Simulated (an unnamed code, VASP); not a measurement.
# Si2Mo in VASP and in the unnamed code

```
Si Mo
1.0
     4.51144    0.00000    0.00000
     0.00000    4.51462    0.00000
     0.00000    0.00000   26.07924
Si Mo
12 6
Direct
  0.50000 0.75247 0.28759
  0.00000 0.49717 0.31308
  0.00000 0.00212 0.36251
  0.50000 0.74682 0.38800
  0.50000 0.25177 0.43743
  0.00000 0.99647 0.46293
  0.00000 0.50142 0.51236
  0.50000 0.24612 0.53785
  0.50000 0.75107 0.58728
  0.00000 0.49577 0.61277
  0.00000 0.00071 0.66221
  0.50000 0.74542 0.68770
  0.50000 0.24965 0.33779
  0.00000 0.49930 0.41272
  0.50000 0.74894 0.48764
  0.00000 0.99859 0.56257
  0.50000 0.24824 0.63749
  0.00000 0.49789 0.71241
```

Alike in both runs: task single point; functional PBEsol; k mesh 8 × 8 × 1; occupations gaussian, width 0.1 eV; no spin polarisation.

|  | VASP | unnamed code |
| --- | --- | --- |
| version | VASP 6.6.1 | unnamed code |
| potentials or method | VASP PAW PBE potentials, release 64 (Si, Mo_sv) | scalar-relativistic, plane waves, PAW |
| plane-wave cutoff (eV) | 520 | 700 |
| valence electrons in the cell | 132 | 132 |

```tsv
	VASP	unnamed code	unnamed code less VASP
gap on the k mesh at the Fermi level (eV)	none	none	-
rms of the force components (eV/Å)	0.478	0.480	+0.0027
work function, face that differs most (eV)	3.27	3.27	-0.003
```

VASP's potentials were made for PBE, not for PBEsol. A gap of «none» marks a metal or a gap that the smearing closes.

How long it took:

- unnamed code: 77 s of wall time on 2 threads of an Intel Xeon 6975P-C (Granite Rapids), started by `dft run input.yaml --threads 2 --pin off --max-ram 5120MiB --backend cpu --events-out ev --progress --plain --runs-dir out`.

Each time is that of a single run on a shared host, so it is rough. A run may also have computed things that aren't shown. The unnamed code was a development build. These times show the scale of the cost.
